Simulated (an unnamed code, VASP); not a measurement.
# Ta2N: VASP beside the unnamed code

```
Ta N
1.0
     3.06190    0.00000    0.00000
    -1.53095    2.65168    0.00000
     0.00000    0.00000    4.78727
Ta N
2 1
Direct
  0.66667 0.33333 0.74669
  0.33333 0.66667 0.25331
  0.00000 0.00000 0.00000
```

Alike in both runs: functional LDA; k mesh 15 × 15 × 10; occupations gaussian, width 0.1 eV; no spin polarisation.

The unnamed code relaxed the structure, and its values are those at the end. VASP's run is a single point on that final structure, the one shown.

|  | VASP | unnamed code |
| --- | --- | --- |
| version | VASP 6.6.1 | unnamed code |
| potentials or method | VASP PAW LDA potentials, release 64 (Ta_pv, N) | scalar-relativistic, plane waves, PAW |
| plane-wave cutoff (eV) | 520 | 420 |
| valence electrons in the cell | 27 | 31 |

|  | VASP | unnamed code | unnamed code less VASP |
| --- | --- | --- | --- |
| gap on the k mesh at the Fermi level (eV) | none | none | - |
| pressure (GPa) | 1.6 | 0.0 | -1.57 |
| rms of the force components (eV/Å) | 0.024 | 0.000 | -0.0237 |

The unnamed code warns that its potentials were made for another functional, while VASP's fit it. LDA's correlation is that of Perdew and Zunger in VASP and of Perdew and Wang (1992) in the unnamed code. A gap of «none» marks a metal or a gap that the smearing closes. VASP's potentials hold 27 valence electrons a cell and the unnamed code's 31, so a difference there can come from the potentials and not from the codes.

Neither program's run includes spin-orbit coupling.

How long it took:

|  | VASP | unnamed code |
| --- | --- | --- |
| wall time | not given | 14 s |
| run on | 1 core | 4 threads |
| processor | AMD EPYC 7R13 (Zen 3) | Arm Neoverse V2 |
| launch command | `mpirun -np 1 vasp_std > vasp.out` | `dft run input.yaml --threads 4 --pin off --max-ram 10240MiB --backend cpu --events-out ev --progress --plain --runs-dir out` |

Each time is that of a single run on a host shared with other jobs, which can slow it. The unnamed code's time covers its whole relaxation, of 7 steps. The unnamed code was a development build.
